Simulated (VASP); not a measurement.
# MgS (F-43m) in VASP: single point with LDA

Aim: the single point of MgS with LDA.

Program: VASP 6.6.1. These are calculated values, not measurements. Logs are shortened: lines on timing, memory, paths and dates and some standing lists are left out, and cuts for length are marked.

**1. The cell of the first run**

The structure is cubic, space group F-43m (No. 216). Conventional cell: a = 5.666 Å, b = 5.666 Å, c = 5.666 Å, α = 90.00°, β = 90.00°, γ = 90.00°. Within 3.2 Å of Mg (site symmetry -43m) lie 4 S at 2.45 Å. S (site symmetry -43m) has 4 Mg at 2.45 Å within 3.2 Å.

**2. Single point, LDA**

INCAR reads:

```
SYSTEM = MgS
PREC = Accurate
ENCUT = 600
EDIFF = 1E-6
ISMEAR = 0
SIGMA = 0.01
LREAL = .False.
LASPH = .True.
NELM = 120
ALGO = Normal
ISIF = 2
LWAVE = .False.
LCHARG = .False.
GGA = CA
ISYM = 0
NBANDS = 11
GGA_COMPAT = .False.
```

KPOINTS reads:

```
Automatic mesh
0
Gamma
  7 7 7
  0.5 0.5 0.5
```

POSCAR reads:

```
MgS
1.0
    0.0000000000      2.8331200000      2.8331200000
    2.8331200000      0.0000000000      2.8331200000
    2.8331200000      2.8331200000      0.0000000000
Mg S
1 1
Direct
    0.0000000000      0.0000000000      0.0000000000
    0.7500000000      0.7500000000      0.7500000000
```

Potentials or basis: VASP PAW LDA potentials, release 64 (Mg, S).

Command:

```
> cat potpaw_LDA.64/Mg/POTCAR potpaw_LDA.64/S/POTCAR > POTCAR
> mpirun -np 1 vasp_std > vasp.out
```

OUTCAR:

```text
SYSTEM = MgS
   PREC = Accurate
   ENCUT = 600
   EDIFF = 1E-6
   ISMEAR = 0
   LREAL = .False.
   LASPH = .True.
   NELM = 120
   ISIF = 2
   GGA = CA
   ISYM = 0

 ion  position               nearest neighbor table
   1  0.000  0.000  0.000-   2 2.45   2 2.45   2 2.45   2 2.45
   2  0.750  0.750  0.750-   1 2.45   1 2.45   1 2.45   1 2.45

IMPORTANT INFORMATION: All symmetrisations will be switched off!
NOSYMM: (Re-)initialisation of all symmetry stuff for point group C_1.

----------------------------------------------------------------------------------------

                                     Primitive cell

  volume of cell :      45.4805

  direct lattice vectors                    reciprocal lattice vectors
     0.000000000  2.833120000  2.833120000    -0.176483876  0.176483876  0.176483876
     2.833120000  0.000000000  2.833120000     0.176483876 -0.176483876  0.176483876
     2.833120000  2.833120000  0.000000000     0.176483876  0.176483876 -0.176483876

  length of vectors
     4.006636728  4.006636728  4.006636728     0.305679041  0.305679041  0.305679041

  position of ions in fractional coordinates (direct lattice)
     0.000000000  0.000000000  0.000000000
     0.750000000  0.750000000  0.750000000

  ion indices of the primitive-cell ions
   primitive index   ion index
                 1           1
                 2           2

----------------------------------------------------------------------------------------

 KPOINTS: Automatic mesh

Automatic generation of k-mesh.
 Grid dimensions read from file:
 generate k-points for:    7    7    7

 Generating k-lattice:

  Cartesian coordinates                     Fractional coordinates (reciprocal lattice)
    -0.025211982  0.025211982  0.025211982     0.142857143  0.000000000  0.000000000
     0.025211982 -0.025211982  0.025211982     0.000000000  0.142857143  0.000000000
     0.025211982  0.025211982 -0.025211982     0.000000000  0.000000000  0.142857143

  Length of vectors
     0.043668434  0.043668434  0.043668434

  Shift w.r.t. Gamma in fractional coordinates (k-lattice)
     0.500000000  0.500000000  0.500000000

 Subroutine IBZKPT returns following result:
 ===========================================

 Found    688 irreducible k-points:

 Following reciprocal coordinates:
            Coordinates               Weight
  0.071429  0.071429  0.071429      2.000000
  0.071429  0.000000  0.000000      2.000000
  0.000000  0.000000 -0.071429      2.000000
  0.000000  0.071429  0.000000      2.000000
  0.214286  0.071429  0.071429      2.000000
  0.071429  0.214286  0.071429      2.000000
[... 16 lines left out ...]
  0.000000  0.285714 -0.071429      2.000000
  0.285714  0.000000 -0.071429      2.000000
 [... further k-points ...]
   k-points           NKPTS =    688   k-points in BZ     NKDIM =    688   number of bands    NBANDS=     11
   number of dos      NEDOS =    301   number of ions     NIONS =      2
   total plane-waves  NPLWV =  32768
   dimension x,y,z NGX =    32 NGY =   32 NGZ =   32
   dimension x,y,z NGXF=    64 NGYF=   64 NGZF=   64
   ions per type =               1   1
   NGX,Y,Z   is equivalent  to a cutoff of  13.28, 13.28, 13.28 a.u.
   NGXF,Y,Z  is equivalent  to a cutoff of  26.56, 26.56, 26.56 a.u.
 SYSTEM =  MgS
   PREC   = accura    normal or accurate (medium, high low for compatibility)
   ISTART =      0    job   : 0-new  1-cont  2-samecut
   ICHARG =      2    charge: 1-file 2-atom 10-const
   ISPIN  =      1    spin polarized calculation?
   LNONCOLLINEAR =      F non collinear calculations
   LSORBIT =      F    spin-orbit coupling
   LASPH  =      T    aspherical Exc in radial PAW
   ENCUT  =  600.0 eV  44.10 Ry    6.64 a.u.   8.00  8.00  8.00*2*pi/ulx,y,z
   NELM   =    120;   NELMIN=  2; NELMDL= -5     # of ELM steps
   EDIFF  = 0.1E-05   stopping-criterion for ELM
   LREAL  =      F    real-space projection
   EDIFFG = 0.1E-04   stopping-criterion for IOM
   NSW    =      0    number of steps for IOM
   IBRION =     -1    ionic relax: 0-MD 1-quasi-New 2-CG
   NFREE  =      0    steps in history (QN), initial steepest desc. (CG)
   ISIF   =      2    stress and relaxation
   ISYM   =      0    0-nonsym 1-usesym 2-fastsym
   POTIM  = 0.5000    time-step for ionic-motion
   TEBEG  =    0.0;   TEEND  =   0.0 temperature during run
   PSTRESS=    0.0 pullay stress
   NELECT =       8.0000    total number of electrons
   NUPDOWN=      -1.0000    fix difference up-down
   EMIN   =  10.00;   EMAX   =-10.00  energy-range for DOS
   EFERMI =   0.00;   METHOD = LEGACY
   ISMEAR =     0;   SIGMA  =   0.01  broadening in eV -4-tet -1-fermi 0-gaus
   EFERMI_NEDOS =   21; number of points for ismear=-14 and -15
   IALGO  =     38    algorithm
   IMIX   =      4    mixing-type and parameters
     AMIX     =   0.40;   BMIX     =  1.00
     AMIX_MAG =   1.60;   BMIX_MAG =  1.00
  volume/ion in A,a.u.               =      22.74       153.46
  Fermi-wavevector in a.u.,A,eV,Ry     =   0.917269  1.733386 11.447693  0.841382
  Thomas-Fermi vector in A             =   2.042218
   LORBIT       =      0    0 simple, 1 ext, 2 COOP (PROOUT), +10 PAW based schemes
   GGA     = CA    functional components
   LHFCALC =     F    Hartree Fock is set to
   AEXX    =    0.0000 exact exchange contribution
   IVDW    =     0    specifies the selected vdW correction
   LEPSILON=     F    determine dielectric tensor
   LRPA    =     F    only Hartree local field effects (RPA)
 non-spin polarized calculation
 Gauss-broadening in eV      SIGMA  =   0.01
  energy-cutoff  :      600.00
  volume of cell :       45.48
 maximum number of plane-waves:      1540
   NGX = 17   NGY = 17   NGZ = 17

 number of electron       8.0000000 magnetization

 Free energy of the ion-electron system (eV)
  ---------------------------------------------------
  ext. energy  EPLUGINS =         0.00000000
  ---------------------------------------------------
  free energy    TOTEN  =        -9.37849595 eV

  energy without entropy =       -9.37849595  energy(sigma->0) =       -9.37849595

 E-fermi :   0.9559     XC(G=0):  -8.7527

 val. band max:        0.8604866568   @ k =   0.0714   0.0000   0.0000
 cond. band min:       4.3276049563   @ k =   0.0000   0.0000  -0.0714
 fundamental gap:      3.4671182995
 Fermi energy:         0.9558828377

 k-point     1 :       0.0714    0.0714    0.0714
  band No.  band energies     occupation
      1     -10.3212      2.00000
      2       0.6090      2.00000
      3       0.8605      2.00000
      4       0.8605      2.00000
      5       4.3276      0.00000
      6       8.5579      0.00000
      7       8.7070      0.00000
      8       8.7070      0.00000
      9      11.4018      0.00000
     10      11.4018      0.00000
     11      14.0906      0.00000

 k-point     2 :       0.0714    0.0000    0.0000
  band No.  band energies     occupation
      1     -10.3212      2.00000
      2       0.6090      2.00000
      3       0.8605      2.00000
      4       0.8605      2.00000
      5       4.3276      0.00000
      6       8.5579      0.00000
      7       8.7070      0.00000
      8       8.7070      0.00000
      9      11.4018      0.00000
     10      11.4018      0.00000
     11      14.0906      0.00000

 k-point     3 :       0.0000    0.0000   -0.0714
  band No.  band energies     occupation
      1     -10.3212      2.00000
      2       0.6090      2.00000
      3       0.8605      2.00000
      4       0.8605      2.00000
      5       4.3276      0.00000
      6       8.5579      0.00000
      7       8.7070      0.00000
      8       8.7070      0.00000
      9      11.4018      0.00000
     10      11.4018      0.00000
     11      14.0906      0.00000

 k-point     4 :       0.0000    0.0714    0.0000
  band No.  band energies     occupation
      1     -10.3212      2.00000
      2       0.6090      2.00000
      3       0.8605      2.00000
      4       0.8605      2.00000
      5       4.3276      0.00000
      6       8.5579      0.00000
      7       8.7070      0.00000
      8       8.7070      0.00000
      9      11.4018      0.00000
     10      11.4018      0.00000
     11      14.0906      0.00000

 k-point     5 :       0.2143    0.0714    0.0714
  band No.  band energies     occupation
      1     -10.1725      2.00000
      2      -0.2931      2.00000
      3       0.6204      2.00000
      4       0.8321      2.00000
      5       5.2511      0.00000
      6       8.2594      0.00000
      7       8.9258      0.00000
      8       8.9604      0.00000
      9      10.4785      0.00000
     10      11.3830      0.00000
     11      13.7806      0.00000

 k-point     6 :       0.0714    0.2143    0.0714
  band No.  band energies     occupation
      1     -10.1725      2.00000
      2      -0.2931      2.00000
      3       0.6204      2.00000
      4       0.8321      2.00000
      5       5.2511      0.00000
      6       8.2594      0.00000
      7       8.9258      0.00000
      8       8.9604      0.00000
      9      10.4785      0.00000
     10      11.3830      0.00000
     11      13.7806      0.00000

 k-point     7 :       0.0714    0.0714    0.2143
  band No.  band energies     occupation
      1     -10.1725      2.00000
      2      -0.2931      2.00000
      3       0.6204      2.00000
      4       0.8321      2.00000
      5       5.2511      0.00000
      6       8.2594      0.00000
      7       8.9258      0.00000
      8       8.9604      0.00000
      9      10.4785      0.00000
     10      11.3830      0.00000
     11      13.7806      0.00000

 k-point     8 :       0.0714    0.0000   -0.1429
  band No.  band energies     occupation
      1     -10.1725      2.00000
      2      -0.2931      2.00000
      3       0.6204      2.00000
      4       0.8321      2.00000
      5       5.2511      0.00000
      6       8.2594      0.00000
      7       8.9258      0.00000
      8       8.9604      0.00000
      9      10.4785      0.00000
     10      11.3830      0.00000
     11      13.7806      0.00000
[... 141 lines left out ...]
 k-point    19 :       0.0714    0.0714    0.3571
  band No.  band energies     occupation
      1      -9.8815      2.00000
      2      -1.5184      2.00000
      3       0.4299      2.00000
      4       0.6858      2.00000
      5       5.9429      0.00000
      6       8.3689      0.00000
      7       8.7441      0.00000
      8       8.8010      0.00000
      9      11.0863      0.00000
     10      12.3764      0.00000
     11      13.0852      0.00000

 k-point    20 :       0.0714    0.0000   -0.2857
  band No.  band energies     occupation
      1      -9.8815      2.00000
      2      -1.5184      2.00000
      3       0.4299      2.00000
      4       0.6859      2.00000
      5       5.9429      0.00000
      6       8.3689      0.00000
      7       8.7441      0.00000
      8       8.8010      0.00000
      9      11.0863      0.00000
     10      12.3764      0.00000
     11      13.0852      0.00000

 k-point    21 :       0.3571    0.2857    0.2857
  band No.  band energies     occupation
      1      -9.8815      2.00000
      2      -1.5184      2.00000
      3       0.4299      2.00000
      4       0.6858      2.00000
      5       5.9429      0.00000
      6       8.3689      0.00000
      7       8.7441      0.00000
      8       8.8010      0.00000
      9      11.0863      0.00000
     10      12.3764      0.00000
     11      13.0852      0.00000

 k-point    22 :       0.0714   -0.2857    0.0000
  band No.  band energies     occupation
      1      -9.8815      2.00000
      2      -1.5184      2.00000
      3       0.4299      2.00000
      4       0.6859      2.00000
      5       5.9429      0.00000
      6       8.3689      0.00000
      7       8.7441      0.00000
      8       8.8010      0.00000
      9      11.0863      0.00000
     10      12.3764      0.00000
     11      13.0852      0.00000

 k-point    23 :       0.0000    0.2857   -0.0714
  band No.  band energies     occupation
      1      -9.8815      2.00000
      2      -1.5184      2.00000
      3       0.4299      2.00000
      4       0.6859      2.00000
      5       5.9429      0.00000
      6       8.3689      0.00000
      7       8.7441      0.00000
      8       8.8010      0.00000
      9      11.0863      0.00000
     10      12.3764      0.00000
     11      13.0852      0.00000

 k-point    24 :       0.2857    0.0000   -0.0714
  band No.  band energies     occupation
      1      -9.8815      2.00000
      2      -1.5184      2.00000
      3       0.4299      2.00000
      4       0.6859      2.00000
      5       5.9429      0.00000
      6       8.3689      0.00000
      7       8.7441      0.00000
      8       8.8010      0.00000
      9      11.0863      0.00000
     10      12.3764      0.00000
     11      13.0852      0.00000

 [... further k-points ...]

------------------------ aborting loop because EDIFF is reached ----------------------------------------

  FORCE on cell =-STRESS in cart. coord.  units (eV):
  Direction    XX          YY          ZZ          XY          YZ          ZX
  --------------------------------------------------------------------------------------
  -------------------------------------------------------------------------------------
  Total       -0.7129038     -0.7129039     -0.7129042     -0.0000010     -0.0000002     -0.0000005
  in kB      -25.1140416    -25.1140449    -25.1140568     -0.0000363     -0.0000067     -0.0000184
  external PRESSURE =     -25.1140478 kB  Pullay stress =       0.0000000 kB

 VOLUME and BASIS-vectors are now :
 -----------------------------------------------------------------------------
  energy-cutoff  :      600.00
  volume of cell :       45.48
      direct lattice vectors                 reciprocal lattice vectors
     0.000000000  2.833120000  2.833120000    -0.176483876  0.176483876  0.176483876
     2.833120000  0.000000000  2.833120000     0.176483876 -0.176483876  0.176483876
     2.833120000  2.833120000  0.000000000     0.176483876  0.176483876 -0.176483876

 POSITION                                       TOTAL-FORCE (eV/Angst)
 -----------------------------------------------------------------------------------
      0.00000      0.00000      0.00000         0.000000      0.000000     -0.000001
      4.24968      4.24968      4.24968        -0.000000     -0.000000      0.000001
 -----------------------------------------------------------------------------------
    total drift:                               -0.000001     -0.000001      0.000001

  FREE ENERGIE OF THE ION-ELECTRON SYSTEM (eV)
  ---------------------------------------------------
  free  energy   TOTEN  =        -9.3784959548 eV

  energy  without entropy=       -9.3784959548  energy(sigma->0) =       -9.37849595
```

Wall time 4.6 min (1 thread of Intel Xeon 8481C, shared host); peak memory 0.53 GiB.

What came out:

```
Free energy            : -9.3785 eV
Pressure               : -2.5 GPa
Band gap on the k mesh : 3.47 eV
```

Levels at points of the mesh, in eV from the valence-band top:
| k point | band 1 | band 2 | band 3 | band 4 | band 5 | band 6 | band 7 | band 8 |
| --- | --- | --- | --- | --- | --- | --- | --- | --- |
| (0.50, 0.50, 0.50) | -10.51 | -3.19 | -0.31 | -0.31 | 4.88 | 7.48 | 7.48 | 8.38 |
| (0.50, 0.00, 0.00) | -10.51 | -3.19 | -0.31 | -0.31 | 4.88 | 7.48 | 7.48 | 8.38 |
| (0.00, 0.00, 0.50) | -10.51 | -3.19 | -0.31 | -0.31 | 4.88 | 7.48 | 7.48 | 8.38 |
| (0.00, 0.50, 0.00) | -10.51 | -3.19 | -0.31 | -0.31 | 4.88 | 7.48 | 7.48 | 8.38 |

Caveat: a shifted mesh leaves out Γ, where band edges can lie.
